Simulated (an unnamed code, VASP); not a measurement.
**Two plane-wave programs on Y**

INCAR

```
SYSTEM = Y
ALGO     = Normal         ! electronic algorithm
EDIFF    = 1E-7           ! SCF threshold, eV
ENCUT    = 520            ! plane-wave cutoff, eV
GGA      = PE             ! functional
ISIF     = 2              ! what is computed and relaxed
ISMEAR   = 0              ! smearing method
LASPH    = .True.         ! aspherical terms in the spheres
LCHARG   = .True.         ! write CHGCAR
LELF     = .True.         ! ELF
LREAL    = .False.        ! projectors in reciprocal space
LVHAR    = .True.       
LWAVE    = .False.        ! write WAVECAR
NBANDS   = 18             ! bands
NELM     = 80             ! most SCF steps
PREC     = Accurate       ! precision mode
SIGMA    = 0.1            ! smearing width, eV
```

Contents of KPOINTS:

```
k-points
0
Gamma
  10 10 6
  0 0 0
```

Contents of POSCAR:

```
Y
1.0
    3.6535431712      0.0000000000      0.0000000000
   -1.8267715856      3.1640612001      0.0000000000
    0.0000000000      0.0000000000      5.6988610241
Y
2
Direct
    0.3333333333      0.6666666667      0.2500000000
    0.6666666667      0.3333333333      0.7500000000
```

Input for the unnamed code:

```yaml
crystal:
  lattice:
    - [3.6535431712, 0.0, 0.0]
    - [-1.8267715856, 3.1640612001, 0.0]
    - [0.0, 0.0, 5.6988610241]
  atoms:
    - { symbol: "Y", position: [0.3333333333, 0.6666666667, 0.25] }
    - { symbol: "Y", position: [0.6666666667, 0.3333333333, 0.75] }
hamiltonian:
  xc: pbe
  pseudopotentials:
    kind: paw
    paw:
      "Y": "pseudopotentials/Y.paw"
basis:
  ecutwfc: 420
  fft_grid_basis: typed
kpoints:
  mp_grid: { grid: [10, 10, 6], shift: [0, 0, 0] }
magnetization:
  spin_polarized: false
scf:
  occupations: { method: gaussian, width: 0.1 }
  lower_state_search: "off"
output:
  stress: true
  write_density: true
  write_potential: true
  elf: true
  volumetric_format: npy
```

Alike in both runs: task single point; functional PBE; k mesh 10 × 10 × 6; occupations gaussian, width 0.1 eV; no spin polarisation.

|  | VASP | unnamed code |
| --- | --- | --- |
| version | VASP 6.6.1 | unnamed code |
| potentials or method | VASP PAW PBE potentials, release 64 (Y_sv) | plane waves (420 eV) with PAW, scalar-relativistic |
| plane-wave cutoff (eV) | 520 | 420 |
| valence electrons in the cell | 22 | 22 |

The unnamed code gave:

```
pressure (GPa)                                                : -0.1
traceless stress, the component that is largest in VASP (GPa) : -0.33
```

Problem. Estimate VASP's values.

Solution. Pressure (GPa): -0.3; traceless stress, the component that is largest in VASP (GPa): -0.33.

With one functional, cell and mesh, what is left measures potentials, basis and numerics.

Time and hardware:

- unnamed code: 4.6 s of wall time on 1 thread of an Intel Xeon Platinum 8259CL (Skylake/Cascade Lake), started by `dft run input.yaml --threads 1 --pin off --max-ram 3584MiB --backend cpu --events-out ev --progress --plain --runs-dir out`.

Each time is that of a single run on a shared host, so it is rough. A run may also have computed things that aren't shown. The unnamed code was a development build. These times show the scale of the cost.
